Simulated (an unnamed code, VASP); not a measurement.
## TiO2: VASP beside the unnamed code

INCAR

```
SYSTEM = TiO2
PREC     = Accurate       ! precision mode
ENCUT    = 520            ! plane-wave cutoff, eV
EDIFF    = 1E-6           ! SCF threshold, eV
ISMEAR   = 0              ! smearing method
SIGMA    = 0.02           ! smearing width, eV
LREAL    = .FALSE.        ! projectors in reciprocal space
LASPH    = .TRUE.         ! aspherical terms in the spheres
NELM     = 60             ! most SCF steps
ALGO     = Normal         ! electronic algorithm
ISIF     = 2              ! what is computed and relaxed
LWAVE    = .FALSE.        ! write WAVECAR
LCHARG   = .FALSE.        ! write CHGCAR
GGA      = PE             ! functional
NBANDS   = 33             ! bands
```

KPOINTS

```
regular mesh
0
G
  1 1 1
  0 0 0
```

POSCAR

```
TiO2
1.0
    2.7060340000     -2.7066550000      0.0000000000
    2.7060340000      2.7066550000      0.0000000000
   -2.6335310000      0.0000000000      4.7966370000
Ti O
2 4
Direct
    0.1341100000      0.8658900000      0.2500000000
    0.8658900000      0.1341100000      0.7500000000
    0.3312210000      0.0887550000      0.6671490000
    0.6687790000      0.9112450000      0.3328510000
    0.9112450000      0.6687790000      0.8328510000
    0.0887550000      0.3312210000      0.1671490000
```

Input for the unnamed code:

```yaml
crystal:
  lattice:
    - [2.706034, -2.706655, 0.0]
    - [2.706034, 2.706655, 0.0]
    - [-2.633531, 0.0, 4.796637]
  atoms:
    - { symbol: Ti, position: [0.13411, 0.86589, 0.25] }
    - { symbol: Ti, position: [0.86589, 0.13411, 0.75] }
    - { symbol: O, position: [0.331221, 0.088755, 0.667149] }
    - { symbol: O, position: [0.668779, 0.911245, 0.332851] }
    - { symbol: O, position: [0.911245, 0.668779, 0.832851] }
    - { symbol: O, position: [0.088755, 0.331221, 0.167149] }
basis:
  ecutwfc: 420
kpoints:
  mp_grid: { grid: [1, 1, 1] }
hamiltonian:
  xc: pbe
scf:
  occupations: { method: gaussian, width: 0.02 }
output:
  forces: true
  stress: true
  eigenvalues: true
```

Alike in both runs: task single point; functional PBE; k mesh 1 × 1 × 1; occupations gaussian, width 0.02 eV; no spin polarisation.

|  | VASP | unnamed code |
| --- | --- | --- |
| version | VASP 6.6.1 | unnamed code |
| potentials or method | VASP PAW PBE potentials, release 64 (Ti_sv, O) | scalar-relativistic, plane waves, PAW |
| plane-wave cutoff (eV) | 520 | 420 |
| valence electrons in the cell | 48 | 48 |

The unnamed code gave:

- gap on the k mesh at the Fermi level (eV): 1.59
- least direct gap on the mesh (eV): 1.59
- pressure (GPa): 17.2
- traceless stress, the component that is largest in VASP (GPa): -1.57
- rms of the force components (eV/Å): 3.087

Task: What did VASP give for the same quantities?

Result: gap on the k mesh at the Fermi level (eV): 1.57; least direct gap on the mesh (eV): 1.57; pressure (GPa): 18.1; traceless stress, the component that is largest in VASP (GPa): -1.53; rms of the force components (eV/Å): 3.062.

Atom by atom the forces differ by 0.026 eV/Å (rms over components).

The k mesh is coarse, so the values compare programs but aren't converged.

How long it took:

- unnamed code: 0.38 s of wall time on 1 thread of an Intel Xeon 6975P-C (Granite Rapids), started by `dft run input.yaml --threads 1 --pin off --max-ram 2560MiB --backend cpu --events-out ev --progress --plain --runs-dir out`.

Each time is that of a single run on a shared host, so it is rough. A time includes anything else that the run computed. The unnamed code was a development build.
